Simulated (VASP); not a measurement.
# SiMo3 (Pm-3n) in VASP: electric field gradients with PBE

Aim: the electric field gradients of SiMo3 with PBE.

Program: VASP 6.6.1. These are calculated values, not measurements. Logs are shortened: lines on timing, memory, paths and dates and some standing lists are left out, and cuts for length are marked.

## Step 1: The cell of the first run

Symmetry: Pm-3n, No. 223, cubic system. The conventional cell has a = 4.893 Å, b = 4.893 Å, c = 4.893 Å, α = 90.00°, β = 90.00°, γ = 90.00°. Within 3.6 Å of Si (site symmetry m-3) lie 12 Mo at 2.74 Å. Within 3.2 Å of Mo (site symmetry -4m2) lie 10 Mo at 2.45 to 3.00 Å and 4 Si at 2.74 Å.

## Step 2: Electric field gradients, PBE

The input, INCAR:

```
ALGO     = Normal         # electronic algorithm
EDIFF    = 1E-8           # SCF threshold, eV
ENCUT    = 520            # plane-wave cutoff, eV
GGA      = PE             # functional
ISIF     = 2              # what is computed and relaxed
ISMEAR   = -1             # smearing method
LASPH    = T              # aspherical terms in the spheres
LCHARG   = F              # write CHGCAR
LEFG     = T            
LREAL    = F              # projectors in reciprocal space
LWAVE    = F              # write WAVECAR
NBANDS   = 56             # bands
NELM     = 60             # most SCF steps
PREC     = Accurate       # precision mode
SIGMA    = 0.02           # smearing width, eV
```

The input, KPOINTS:

```
k-points
0
Gamma
  9 9 9
```

The input, POSCAR:

```
SiMo3
1.0
    4.8930000000      0.0000000000      0.0000000000
    0.0000000000      4.8930000000      0.0000000000
    0.0000000000      0.0000000000      4.8930000000
Si Mo
2 6
Direct
    0.0000000000      0.0000000000      0.0000000000
    0.5000000000      0.5000000000      0.5000000000
    0.2500000000      0.0000000000      0.5000000000
    0.5000000000      0.7500000000      0.0000000000
    0.7500000000      0.0000000000      0.5000000000
    0.5000000000      0.2500000000      0.0000000000
    0.0000000000      0.5000000000      0.7500000000
    0.0000000000      0.5000000000      0.2500000000
```

Potentials or basis: VASP PAW PBE potentials, release 64 (Si, Mo_sv).

Run with:

```console
$ cat potpaw_PBE.64/Si/POTCAR potpaw_PBE.64/Mo_sv/POTCAR > POTCAR
$ mpirun -np 1 vasp_std > vasp.out
```

OUTCAR:

```text
EDIFF = 1E-8
   ENCUT = 520
   GGA = PE
   ISIF = 2
   ISMEAR = -1
   LASPH = T
   LREAL = F
   NELM = 60
   PREC = Accurate

 ion  position               nearest neighbor table
   1  0.000  0.000  0.000-   3 2.74   4 2.74   5 2.74   6 2.74   7 2.74   8 2.74   3 2.74   5 2.74
                             7 2.74   8 2.74   4 2.74   6 2.74
   2  0.500  0.500  0.500-   3 2.74   4 2.74   5 2.74   6 2.74   7 2.74   8 2.74   4 2.74   6 2.74
                             3 2.74   5 2.74   7 2.74   8 2.74
   3  0.250  0.000  0.500-   5 2.45   5 2.45   1 2.74   1 2.74   2 2.74   2 2.74   4 3.00   6 3.00
                             6 3.00   4 3.00   8 3.00   7 3.00   8 3.00   7 3.00
   4  0.500  0.750  0.000-   6 2.45   6 2.45   1 2.74   2 2.74   2 2.74   1 2.74   3 3.00   5 3.00
                             3 3.00   5 3.00   8 3.00   7 3.00   7 3.00   8 3.00
   5  0.750  0.000  0.500-   3 2.45   3 2.45   1 2.74   1 2.74   2 2.74   2 2.74   4 3.00   6 3.00
                             6 3.00   4 3.00   8 3.00   7 3.00   8 3.00   7 3.00
   6  0.500  0.250  0.000-   4 2.45   4 2.45   1 2.74   2 2.74   2 2.74   1 2.74   3 3.00   5 3.00
                             5 3.00   3 3.00   8 3.00   7 3.00   7 3.00   8 3.00
   7  0.000  0.500  0.750-   8 2.45   8 2.45   1 2.74   2 2.74   1 2.74   2 2.74   3 3.00   4 3.00
                             5 3.00   3 3.00   5 3.00   6 3.00   4 3.00   6 3.00
   8  0.000  0.500  0.250-   7 2.45   7 2.45   1 2.74   2 2.74   1 2.74   2 2.74   3 3.00   4 3.00
                             5 3.00   3 3.00   5 3.00   6 3.00   4 3.00   6 3.00

  LATTYP: Found a simple cubic cell.
 ALAT       =     4.8930000000

  Lattice vectors:

 A1 = (   4.8930000000,   0.0000000000,   0.0000000000)
 A2 = (   0.0000000000,   4.8930000000,   0.0000000000)
 A3 = (   0.0000000000,   0.0000000000,   4.8930000000)

Analysis of symmetry for initial positions (statically):
=====================================================================
 Subroutine PRICEL returns:
 Original cell was already a primitive cell.

 Routine SETGRP: Setting up the symmetry group for a
 simple cubic supercell.

 Subroutine GETGRP returns: Found 48 space group operations
 (whereof 24 operations were pure point group operations)
 out of a pool of 48 trial point group operations.

The static configuration has the point symmetry T_h .
 The point group associated with its full space group is O_h .

Analysis of symmetry for dynamics (positions and initial velocities):
=====================================================================
 Subroutine PRICEL returns:
 Original cell was already a primitive cell.

 Routine SETGRP: Setting up the symmetry group for a
 simple cubic supercell.

 Subroutine GETGRP returns: Found 48 space group operations
 (whereof 24 operations were pure point group operations)
 out of a pool of 48 trial point group operations.

The dynamic configuration has the point symmetry T_h .
 The point group associated with its full space group is O_h .

 Subroutine INISYM returns: Found 48 space group operations
 (whereof 24 operations are pure point group operations),
 and found     1 'primitive' translations

----------------------------------------------------------------------------------------

                                     Primitive cell

  volume of cell :     117.1455

  direct lattice vectors                    reciprocal lattice vectors
     4.893000000  0.000000000  0.000000000     0.204373595  0.000000000  0.000000000
     0.000000000  4.893000000  0.000000000     0.000000000  0.204373595  0.000000000
     0.000000000  0.000000000  4.893000000     0.000000000  0.000000000  0.204373595

  length of vectors
     4.893000000  4.893000000  4.893000000     0.204373595  0.204373595  0.204373595

  position of ions in fractional coordinates (direct lattice)
     0.000000000  0.000000000  0.000000000
     0.500000000  0.500000000  0.500000000
     0.250000000  0.000000000  0.500000000
     0.500000000  0.750000000  0.000000000
     0.750000000  0.000000000  0.500000000
     0.500000000  0.250000000  0.000000000
     0.000000000  0.500000000  0.750000000
     0.000000000  0.500000000  0.250000000

  ion indices of the primitive-cell ions
   primitive index   ion index
                 1           1
                 2           2
                 3           3
                 4           4
                 5           5
                 6           6
                 7           7
                 8           8

----------------------------------------------------------------------------------------

[... 54 lines left out ...]
   dimension x,y,z NGX =    36 NGY =   36 NGZ =   36
   dimension x,y,z NGXF=    72 NGYF=   72 NGZF=   72
   ions per type =               2   6
   NGX,Y,Z   is equivalent  to a cutoff of  12.23, 12.23, 12.23 a.u.
   NGXF,Y,Z  is equivalent  to a cutoff of  24.46, 24.46, 24.46 a.u.
 SYSTEM =  unknown system
   PREC   = accura    normal or accurate (medium, high low for compatibility)
   ISTART =      0    job   : 0-new  1-cont  2-samecut
   ICHARG =      2    charge: 1-file 2-atom 10-const
   ISPIN  =      1    spin polarized calculation?
   LNONCOLLINEAR =      F non collinear calculations
   LSORBIT =      F    spin-orbit coupling
   LASPH  =      T    aspherical Exc in radial PAW
   ENCUT  =  520.0 eV  38.22 Ry    6.18 a.u.   9.10  9.10  9.10*2*pi/ulx,y,z
   NELM   =     60;   NELMIN=  2; NELMDL= -5     # of ELM steps
   EDIFF  = 0.1E-07   stopping-criterion for ELM
   LREAL  =      F    real-space projection
   EDIFFG = 0.1E-06   stopping-criterion for IOM
   NSW    =      0    number of steps for IOM
   IBRION =     -1    ionic relax: 0-MD 1-quasi-New 2-CG
   NFREE  =      0    steps in history (QN), initial steepest desc. (CG)
   ISIF   =      2    stress and relaxation
   ISYM   =      2    0-nonsym 1-usesym 2-fastsym
   POTIM  = 0.5000    time-step for ionic-motion
   TEBEG  =    0.0;   TEEND  =   0.0 temperature during run
   PSTRESS=    0.0 pullay stress
   NELECT =      92.0000    total number of electrons
   NUPDOWN=      -1.0000    fix difference up-down
   EMIN   =  10.00;   EMAX   =-10.00  energy-range for DOS
   EFERMI =   0.00;   METHOD = LEGACY
   ISMEAR =    -1;   SIGMA  =   0.02  broadening in eV -4-tet -1-fermi 0-gaus
   EFERMI_NEDOS =   21; number of points for ismear=-14 and -15
   IALGO  =     38    algorithm
   IMIX   =      4    mixing-type and parameters
     AMIX     =   0.40;   BMIX     =  1.00
     AMIX_MAG =   1.60;   BMIX_MAG =  1.00
  volume/ion in A,a.u.               =      14.64        98.82
  Fermi-wavevector in a.u.,A,eV,Ry     =   1.510412  2.854266 31.039594  2.281346
  Thomas-Fermi vector in A             =   2.620606
   LORBIT       =      0    0 simple, 1 ext, 2 COOP (PROOUT), +10 PAW based schemes
   GGA     = PE    functional components
   LHFCALC =     F    Hartree Fock is set to
   AEXX    =    0.0000 exact exchange contribution
   IVDW    =     0    specifies the selected vdW correction
   LEPSILON=     F    determine dielectric tensor
   LRPA    =     F    only Hartree local field effects (RPA)
 non-spin polarized calculation
  energy-cutoff  :      520.00
  volume of cell :      117.15
 maximum number of plane-waves:      3167
   NGX = 19   NGY = 19   NGZ = 19

 number of electron      91.9999977 magnetization

 Free energy of the ion-electron system (eV)
  ---------------------------------------------------
  ext. energy  EPLUGINS =         0.00000000
  ---------------------------------------------------
  free energy    TOTEN  =       -79.00784524 eV

  energy without entropy =      -79.00438239  energy(sigma->0) =      -79.00611381

 E-fermi :  12.7390     XC(G=0): -13.0996

 val. band max:       12.7268828845   @ k =   0.4444   0.3333   0.0000
 cond. band min:      12.7633395252   @ k =   0.4444   0.3333   0.0000
 fundamental gap:      0.0364566407
 Fermi energy:        12.7389641054

 k-point     1 :       0.0000    0.0000    0.0000
  band No.  band energies     occupation
      1     -48.5494      2.00000
      2     -48.4350      2.00000
      3     -48.4350      2.00000
      4     -48.1071      2.00000
      5     -48.1071      2.00000
      6     -48.1071      2.00000
[... 1405 lines left out ...]
     55      15.0834      0.00000
     56      15.2673      0.00000

 [... further k-points ...]

------------------------ aborting loop because EDIFF is reached ----------------------------------------

  FORCE on cell =-STRESS in cart. coord.  units (eV):
  Direction    XX          YY          ZZ          XY          YZ          ZX
  --------------------------------------------------------------------------------------
  -------------------------------------------------------------------------------------
  Total        1.6727581      1.6727581      1.6727581     -0.0000000     -0.0000000      0.0000000
  in kB       22.8780011     22.8780011     22.8780011     -0.0000000     -0.0000000      0.0000000
  external PRESSURE =      22.8780011 kB  Pullay stress =       0.0000000 kB

 VOLUME and BASIS-vectors are now :
 -----------------------------------------------------------------------------
  energy-cutoff  :      520.00
  volume of cell :      117.15
      direct lattice vectors                 reciprocal lattice vectors
     4.893000000  0.000000000  0.000000000     0.204373595  0.000000000  0.000000000
     0.000000000  4.893000000  0.000000000     0.000000000  0.204373595  0.000000000
     0.000000000  0.000000000  4.893000000     0.000000000  0.000000000  0.204373595

 POSITION                                       TOTAL-FORCE (eV/Angst)
 -----------------------------------------------------------------------------------
      0.00000      0.00000      0.00000        -0.000000      0.000000     -0.000000
      2.44650      2.44650      2.44650        -0.000000      0.000000     -0.000000
      1.22325      0.00000      2.44650         0.000000     -0.000000     -0.000000
      2.44650      3.66975      0.00000        -0.000000      0.000000     -0.000000
      3.66975      0.00000      2.44650        -0.000000     -0.000000      0.000000
      2.44650      1.22325      0.00000         0.000000      0.000000     -0.000000
      0.00000      2.44650      3.66975         0.000000      0.000000     -0.000000
      0.00000      2.44650      1.22325        -0.000000      0.000000     -0.000000
 -----------------------------------------------------------------------------------
    total drift:                                0.000000      0.000000     -0.000000

  FREE ENERGIE OF THE ION-ELECTRON SYSTEM (eV)
  ---------------------------------------------------
  free  energy   TOTEN  =       -79.0078452353 eV

  energy  without entropy=      -79.0043823926  energy(sigma->0) =      -79.00611381

 Electric field gradients (V/A^2)
---------------------------------------------------------------------
 ion       V_xx      V_yy      V_zz      V_xy      V_xz      V_yz
---------------------------------------------------------------------
   1      -0.000    -0.000     0.000    -0.000     0.000     0.000
   2      -0.000    -0.000     0.000    -0.000     0.000    -0.000
   3      44.021   -22.010   -22.010     0.000     0.000     0.000
   4     -22.010    44.021   -22.010     0.000    -0.000    -0.000
   5      44.021   -22.010   -22.010    -0.000     0.000     0.000
   6     -22.010    44.021   -22.010     0.000    -0.000    -0.000
   7     -22.010   -22.010    44.021     0.000     0.000     0.000
   8     -22.010   -22.010    44.021     0.000     0.000     0.000
---------------------------------------------------------------------

 Electric field gradients after diagonalization (V/A^2)
 (convention: |V_zz| > |V_xx| > |V_yy|)
----------------------------------------------------------------------
 ion       V_xx      V_yy      V_zz     asymmetry (V_yy - V_xx)/ V_zz
----------------------------------------------------------------------
   1      -0.000     0.000    -0.000      -0.165
   2      -0.000    -0.000     0.000       0.484
   3     -22.010   -22.010    44.021       0.000
   4     -22.010   -22.010    44.021       0.000
   5     -22.010   -22.010    44.021       0.000
   6     -22.010   -22.010    44.021       0.000
   7     -22.010   -22.010    44.021       0.000
   8     -22.010   -22.010    44.021       0.000
----------------------------------------------------------------------

           NMR quadrupolar parameters

 Cq : quadrupolar parameter    Cq=e*Q*V_zz/h
 eta: asymmetry parameters     (V_yy - V_xx)/ V_zz
 Q  : nuclear electric quadrupole moment in mb (millibarn)
----------------------------------------------------------------------
 ion       Cq(MHz)       eta       Q (mb)
----------------------------------------------------------------------
   1      -0.000      -0.165       1.000
   2       0.000       0.484       1.000
   3       0.106       0.000       1.000
   4       0.106       0.000       1.000
   5       0.106       0.000       1.000
   6       0.106       0.000       1.000
   7       0.106       0.000       1.000
   8       0.106       0.000       1.000
----------------------------------------------------------------------
```

Wall time 2.6 min (1 thread of AMD EPYC 7R13 (Zen 3), shared host); peak memory 0.27 GiB.

Results:

```
Free energy                             : -79.0078 eV
Pressure                                : 2.3 GPa
Band gap on the k mesh                  : zero (bands 46 and 47 overlap by 2.08 eV)
Largest electric field gradient by atom : Si -0.0; Mo +44.0 V/Å²
```

Electric field gradients, principal values (V/Å²):
```csv
atom,least,middle,greatest (by size)
1 Si,0.000,0.000,0.000
2 Si,0.000,0.000,0.000
3 Mo,-22.010,-22.010,44.021
4 Mo,-22.010,-22.010,44.021
5 Mo,-22.010,-22.010,44.021
6 Mo,-22.010,-22.010,44.021
7 Mo,-22.010,-22.010,44.021
8 Mo,-22.010,-22.010,44.021
```

Caveat: without QUAD_EFG the Cq values of the log hold for a quadrupole moment of 1 mb, not for the nuclei.

The gap in the log of VASP goes by the Fermi energy; the results here count the filled bands.